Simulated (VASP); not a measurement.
# CaMg in VASP: relaxation of the atoms with PBE

Aim: the relaxation of the atoms of CaMg with PBE.

Program: VASP 6.6.1. These are calculated values, not measurements. Logs are shortened: lines on timing, memory, paths and dates and some standing lists are left out, and cuts for length are marked.

### 1 The cell of the first run

The cell holds a slab with vacuum, 8 atoms: a = 4.027 Å, b = 5.580 Å, c = 26.362 Å, α = 90.00°, β = 90.00°, γ = 90.00°.

### 2 Relaxation of the atoms, PBE

Input file INCAR:

```
SYSTEM = CaMg
PREC = Accurate
ENCUT = 520
EDIFF = 1E-7
ISMEAR = 0
SIGMA = 0.1
LREAL = .FALSE.
LASPH = .TRUE.
NELM = 120
ALGO = Normal
ISIF = 2
LWAVE = .FALSE.
LCHARG = .FALSE.
LDIPOL = .TRUE.
IDIPOL = 3
DIPOL = 0.5 0.5 0.500
GGA = PE
IBRION = 2
NSW = 60
EDIFFG = -0.04
GGA_COMPAT = .FALSE.
NELMIN = 4
NELMDL = -8
KPAR = 4
```

Input file KPOINTS:

```
regular mesh
0
G
  7 5 1
  0 0 0
```

Input file POSCAR:

```
CaMg
1.0
    4.0273723800      0.0000000000      0.0000000000
    0.0000000000      5.5795941500      0.0000000000
    0.0000000000      0.0000000000     26.3620055177
Ca Mg
4 4
Selective dynamics
Direct
    0.0000000000      0.2815011300      0.3414004293  F F F
    0.0000000000      0.8025018900      0.4471334798  F F F
    0.0000000000      0.3235026500      0.5528665202  T T T
    0.0000000000      0.8445034000      0.6585995707  T T T
    0.5000000000      0.7815011300      0.3414004293  F F F
    0.5000000000      0.3025018900      0.4471334798  F F F
    0.5000000000      0.8235026500      0.5528665202  T T T
    0.5000000000      0.3445034000      0.6585995707  T T T
```

Potentials or basis: VASP PAW PBE potentials, release 64 (Ca_sv, Mg).

Command:

```sh
> cat potpaw_PBE.64/Ca_sv/POTCAR potpaw_PBE.64/Mg/POTCAR > POTCAR
> mpirun -np 4 vasp_std > vasp.out
```

OUTCAR:

```text
SYSTEM = CaMg
   PREC = Accurate
   ENCUT = 520
   EDIFF = 1E-7
   ISMEAR = 0
   LREAL = .FALSE.
   LASPH = .TRUE.
   NELM = 120
   ISIF = 2
   GGA = PE
   IBRION = 2
   NSW = 60
   EDIFFG = -0.04
   NELMIN = 4
   NELMDL = -8

 ion  position               nearest neighbor table
   1  0.000  0.282  0.341-
   2  0.000  0.803  0.447-
   3  0.000  0.324  0.553-
   4  0.000  0.845  0.659-
   5  0.500  0.782  0.341-
   6  0.500  0.303  0.447-
   7  0.500  0.824  0.553-
   8  0.500  0.345  0.659-

  LATTYP: Found a simple orthorhombic cell.
 ALAT       =     4.0273723800
 B/A-ratio  =     1.3854179906
 C/A-ratio  =     6.5457084745

  Lattice vectors:

 A1 = (   4.0273723800,   0.0000000000,   0.0000000000)
 A2 = (   0.0000000000,   5.5795941500,   0.0000000000)
 A3 = (   0.0000000000,   0.0000000000,  26.3620055177)

Analysis of symmetry for initial positions (statically):
=====================================================================
 Subroutine PRICEL returns:
 Original cell was already a primitive cell.

 Routine SETGRP: Setting up the symmetry group for a
 simple orthorhombic supercell.

 Subroutine GETGRP returns: Found  4 space group operations
 (whereof  2 operations were pure point group operations)
 out of a pool of  8 trial point group operations.

The static configuration has the point symmetry C_1h.
 The point group associated with its full space group is C_2h.

Analysis of symmetry for dynamics (positions and initial velocities):
=====================================================================
 Subroutine PRICEL returns:
 Original cell was already a primitive cell.

 Routine SETGRP: Setting up the symmetry group for a
 simple orthorhombic supercell.

 Subroutine GETGRP returns: Found  4 space group operations
 (whereof  2 operations were pure point group operations)
 out of a pool of  8 trial point group operations.

The dynamic configuration has the point symmetry C_1h.
 The point group associated with its full space group is C_2h.

Analysis of constrained symmetry for selective dynamics:
=====================================================================
 Subroutine PRICEL returns:
 Original cell was already a primitive cell.

 Routine SETGRP: Setting up the symmetry group for a
 simple orthorhombic supercell.

 Subroutine GETGRP returns: Found  2 space group operations
 (whereof  2 operations were pure point group operations)
 out of a pool of  8 trial point group operations.

The constrained configuration has the point symmetry C_1h.

 Subroutine INISYM returns: Found  2 space group operations
 (whereof  2 operations are pure point group operations),
 and found     1 'primitive' translations

----------------------------------------------------------------------------------------

                                     Primitive cell

  volume of cell :     592.3834

  direct lattice vectors                    reciprocal lattice vectors
     4.027372380  0.000000000  0.000000000     0.248300854  0.000000000  0.000000000
     0.000000000  5.579594150  0.000000000     0.000000000  0.179224505  0.000000000
     0.000000000  0.000000000 26.362005518     0.000000000  0.000000000  0.037933381

  length of vectors
     4.027372380  5.579594150 26.362005518     0.248300854  0.179224505  0.037933381

  position of ions in fractional coordinates (direct lattice)
     0.000000000  0.281501130  0.341400429
     0.000000000  0.802501890  0.447133480
     0.000000000  0.323502650  0.552866520
     0.000000000  0.844503400  0.658599571
[... 50 lines left out ...]
  0.285714  0.200000  0.000000      4.000000
  0.428571  0.200000  0.000000      4.000000
  0.000000  0.400000  0.000000      2.000000
  0.142857  0.400000  0.000000      4.000000
  0.285714  0.400000  0.000000      4.000000
  0.428571  0.400000  0.000000      4.000000
   k-points           NKPTS =     12   k-points in BZ     NKDIM =     12   number of bands    NBANDS=     29
   number of dos      NEDOS =    301   number of ions     NIONS =      8
   total plane-waves  NPLWV = 246960
   dimension x,y,z NGX =    30 NGY =   42 NGZ =  196
   dimension x,y,z NGXF=    60 NGYF=   84 NGZF=  392
   ions per type =               4   4
   NGX,Y,Z   is equivalent  to a cutoff of  12.38, 12.51, 12.36 a.u.
   NGXF,Y,Z  is equivalent  to a cutoff of  24.77, 25.03, 24.72 a.u.
 SYSTEM =  CaMg
   PREC   = accura    normal or accurate (medium, high low for compatibility)
   ISTART =      0    job   : 0-new  1-cont  2-samecut
   ICHARG =      2    charge: 1-file 2-atom 10-const
   ISPIN  =      1    spin polarized calculation?
   LNONCOLLINEAR =      F non collinear calculations
   LSORBIT =      F    spin-orbit coupling
   LASPH  =      T    aspherical Exc in radial PAW
   ENCUT  =  520.0 eV  38.22 Ry    6.18 a.u.   7.49 10.37 49.02*2*pi/ulx,y,z
   NELM   =    120;   NELMIN=  4; NELMDL= -8     # of ELM steps
   EDIFF  = 0.1E-06   stopping-criterion for ELM
   LREAL  =      F    real-space projection
   EDIFFG = -.4E-01   stopping-criterion for IOM
   NSW    =     60    number of steps for IOM
   IBRION =      2    ionic relax: 0-MD 1-quasi-New 2-CG
   NFREE  =      1    steps in history (QN), initial steepest desc. (CG)
   ISIF   =      2    stress and relaxation
   ISYM   =      2    0-nonsym 1-usesym 2-fastsym
   POTIM  = 0.5000    time-step for ionic-motion
   TEBEG  =    0.0;   TEEND  =   0.0 temperature during run
   PSTRESS=    0.0 pullay stress
   NELECT =      48.0000    total number of electrons
   NUPDOWN=      -1.0000    fix difference up-down
   EMIN   =  10.00;   EMAX   =-10.00  energy-range for DOS
   EFERMI =   0.00;   METHOD = LEGACY
   ISMEAR =     0;   SIGMA  =   0.10  broadening in eV -4-tet -1-fermi 0-gaus
   EFERMI_NEDOS =   21; number of points for ismear=-14 and -15
   IALGO  =     38    algorithm
   IMIX   =      4    mixing-type and parameters
     AMIX     =   0.40;   BMIX     =  1.00
     AMIX_MAG =   1.60;   BMIX_MAG =  1.00
  volume/ion in A,a.u.               =      74.05       499.70
  Fermi-wavevector in a.u.,A,eV,Ry     =   0.708415  1.338710  6.828105  0.501852
  Thomas-Fermi vector in A             =   1.794724
   LORBIT       =      0    0 simple, 1 ext, 2 COOP (PROOUT), +10 PAW based schemes
   GGA     = PE    functional components
   LHFCALC =     F    Hartree Fock is set to
   AEXX    =    0.0000 exact exchange contribution
   IVDW    =     0    specifies the selected vdW correction
   LEPSILON=     F    determine dielectric tensor
   LRPA    =     F    only Hartree local field effects (RPA)
 conjugate gradient relaxation of ions
 non-spin polarized calculation
 Gauss-broadening in eV      SIGMA  =   0.10
  energy-cutoff  :      520.00
  volume of cell :      592.38
 maximum number of plane-waves:     15999
 NGX is ok and might be reduce to    30
   NGX = 15   NGY = 21   NGZ = 99

--------------------------------------- Ionic step        1  -------------------------------------------

 number of electron      47.9999997 magnetization

 Free energy of the ion-electron system (eV)
  ---------------------------------------------------
  ext. energy  EPLUGINS =         0.00000000
  ---------------------------------------------------
  free energy    TOTEN  =       -12.74789064 eV

  energy without entropy =      -12.71036919  energy(sigma->0) =      -12.72912992

------------------------ aborting loop because EDIFF is reached ----------------------------------------

  FORCE on cell =-STRESS in cart. coord.  units (eV):
  Direction    XX          YY          ZZ          XY          YZ          ZX
  --------------------------------------------------------------------------------------
  -------------------------------------------------------------------------------------
  Total       -1.6229124      0.1993526     -0.8228551      0.0000000     -0.3654171      0.0000000
  in kB       -4.3893763      0.5391750     -2.2255180      0.0000000     -0.9883177      0.0000000
  external PRESSURE =      -2.0252398 kB  Pullay stress =       0.0000000 kB
[... 199 lines left out ...]
 number of electron      48.0000000 magnetization

------------------------ aborting loop because EDIFF is reached ----------------------------------------

 vacuum level on the upper side and lower side of the slab       (xc-potential included)        -0.040         0.019

  FORCE on cell =-STRESS in cart. coord.  units (eV):
  Direction    XX          YY          ZZ          XY          YZ          ZX
  --------------------------------------------------------------------------------------
  -------------------------------------------------------------------------------------
  Total       -1.3668989      0.0790459     -0.5883881      0.0000000     -0.3255605      0.0000000
  in kB       -3.6969549      0.2137900     -1.5913716      0.0000000     -0.8805203      0.0000000
  external PRESSURE =      -1.6915122 kB  Pullay stress =       0.0000000 kB
[... 107 lines left out ...]
  FREE ENERGIE OF THE ION-ELECTRON SYSTEM (eV)
  ---------------------------------------------------
  free  energy   TOTEN  =       -12.7597272874 eV

  energy  without entropy=      -12.7185728612  energy(sigma->0) =      -12.73915007

 dipolmoment           0.000000      0.000000      0.017454 electrons x Angstroem

--------------------------------------- Ionic step        9  -------------------------------------------

 number of electron      47.9999998 magnetization

 dipolmoment           0.000000      0.000000     -0.009988 electrons x Angstroem

 Free energy of the ion-electron system (eV)
  ---------------------------------------------------
  ext. energy  EPLUGINS =         0.00000000
  ---------------------------------------------------
  free energy    TOTEN  =       -12.76075441 eV

  energy without entropy =      -12.71936439  energy(sigma->0) =      -12.74005940

 E-fermi :  -0.8092     XC(G=0):  -4.1012

 val. band max:       -0.8163576666   @ k =   0.0000   0.0000   0.0000
 cond. band min:      -0.7905441351   @ k =   0.1429   0.2000   0.0000
 fundamental gap:      0.0258135314
 Fermi energy:        -0.8091718850

 k-point     1 :       0.0000    0.0000    0.0000
  band No.  band energies     occupation
      1     -42.9206      2.00000
      2     -42.9102      2.00000
      3     -42.3796      2.00000
      4     -42.2967      2.00000
      5     -23.9767      2.00000
      6     -23.9644      2.00000
[... 373 lines left out ...]
     28      -0.0983      0.00000
     29       0.1071      0.00000

------------------------ aborting loop because EDIFF is reached ----------------------------------------

 vacuum level on the upper side and lower side of the slab       (xc-potential included)        -0.058        -0.007

  FORCE on cell =-STRESS in cart. coord.  units (eV):
  Direction    XX          YY          ZZ          XY          YZ          ZX
  --------------------------------------------------------------------------------------
  -------------------------------------------------------------------------------------
  Total       -1.2343286      0.0027654     -0.4728955      0.0000000     -0.2993071      0.0000000
  in kB       -3.3384013      0.0074793     -1.2790069      0.0000000     -0.8095148      0.0000000
  external PRESSURE =      -1.5366430 kB  Pullay stress =       0.0000000 kB
[... 23 lines left out ...]
  FREE ENERGIE OF THE ION-ELECTRON SYSTEM (eV)
  ---------------------------------------------------
  free  energy   TOTEN  =       -12.7607544112 eV

  energy  without entropy=      -12.7193643863  energy(sigma->0) =      -12.74005940

 reached required accuracy - stopping structural energy minimisation

 vacuum level on the upper side and lower side of the slab         2.311         2.378
```

It took 19 min on 4 MPI ranks of Intel Xeon Platinum 8375C at 2.90GHz (Ice Lake), shared host; peak memory 0.71 GiB.

Results:

| Item | Value |
| --- | --- |
| Free energy | -12.7608 eV |
| Energy gained by relaxing | 1.6 meV/atom |
| Ionic steps | 9 |
| Band gap on the k mesh | zero (bands 24 and 25 overlap by 0.27 eV) |

The path:
```tsv
step	energy change (eV)	largest force on free atoms (eV/Å)	pressure (GPa)
1	0.0000	0.1365	-0.20
2	-0.0013	0.1276	-0.20
3	-0.0043	0.1013	-0.20
4	-0.0067	0.0765	-0.18
5	-0.0080	0.0721	-0.18
6	-0.0107	0.0599	-0.17
7	-0.0113	0.0747	-0.15
8	-0.0118	0.0542	-0.16
9	-0.0129	0.0170	-0.15
```

Final structure:
```
Ca Mg
1.0
     4.02737    0.00000    0.00000
     0.00000    5.57959    0.00000
     0.00000    0.00000   26.36201
Ca Mg
4 4
Direct
  0.00000 0.28150 0.34140
  0.00000 0.80250 0.44713
  0.00000 0.32295 0.55162
  0.00000 0.83536 0.65921
  0.50000 0.78150 0.34140
  0.50000 0.30250 0.44713
  0.50000 0.82469 0.55489
  0.50000 0.33639 0.65225
```

Levels at points of the mesh, in eV from the Fermi level:
```csv
k point,band 21,band 22,band 23,band 24,band 25,band 26,band 27,band 28
"(0.00, 0.00, 0.00)",-0.45,-0.23,-0.18,-0.01,0.05,0.65,0.69,0.95
```

The gap in the log of VASP goes by the Fermi energy; the results here count the filled bands.